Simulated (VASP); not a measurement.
Here is a VASP 6.6.1 calculation.

INCAR

```
SYSTEM = LiTmH4
  PREC = Accurate
  ENCUT = 750
  EDIFF = 1E-6
  ISMEAR = 0
  SIGMA = 0.1
  LREAL = .FALSE.
  LASPH = .TRUE.
  NELM = 200
  ALGO = Normal
  ISIF = 2
  LWAVE = .FALSE.
  LCHARG = .TRUE.
  GGA = PE
  LELF = .TRUE.
  LVHAR = .TRUE.
  NBANDS = 28
  GGA_COMPAT = .FALSE.
  LMAXMIX = 6
```

Contents of KPOINTS:

```
regular mesh
0
G
  6 4 4
  0 0 0
```

File POSCAR:

```
LiTmH4
1.0
    3.5028462358      0.0000000000      0.0000000000
   -0.1246172385      5.1339949530      0.0000000000
   -0.0512605605     -0.3568848694      6.1469671025
Li Tm H
2 2 8
Direct
    0.9960337261      0.9990720249      0.9981909666
    0.6973804029      0.9937021474      0.5630664801
    0.2151330428      0.4768130539      0.7395765501
    0.7089978815      0.5163903812      0.2257015709
    0.7245568123      0.7309803589      0.7573331231
    0.2117953800      0.6226090319      0.4241999520
    0.7054767666      0.3578592097      0.5420984345
    0.2036140621      0.2908687516      0.1423584868
    0.7184287991      0.3328104180      0.9097485733
    0.7125548052      0.9306223032      0.2561279460
    0.2042008506      0.0690576745      0.7059344513
    0.2117107110      0.6792146449      0.0455467054
```

Potentials or basis: VASP PAW PBE potentials, release 64 (Li_sv, Tm_3, H), 4f in core.

The run is started by

```console
$ cat potpaw_PBE.64/Li_sv/POTCAR potpaw_PBE.64/Tm_3/POTCAR potpaw_PBE.64/H/POTCAR > POTCAR
$ mpirun -np 1 vasp_std > vasp.out
```

(1) Estimate the largest force.

(2) Estimate the band gap on the k mesh.

Results:

(1) 0.145 eV/Å.

(2) 1.55 eV (least direct gap 2.39 eV).

Caveat: spin-orbit coupling is left out, which moves the levels of the heavy elements; the 4f electrons are frozen in the core, so they carry no moment and show no levels.

The PBE single point behind this (12 atoms in its input) took 2 min of wall time on one MPI rank of Intel Xeon 6975P-C (Granite Rapids). The host was shared, so the time is rough.
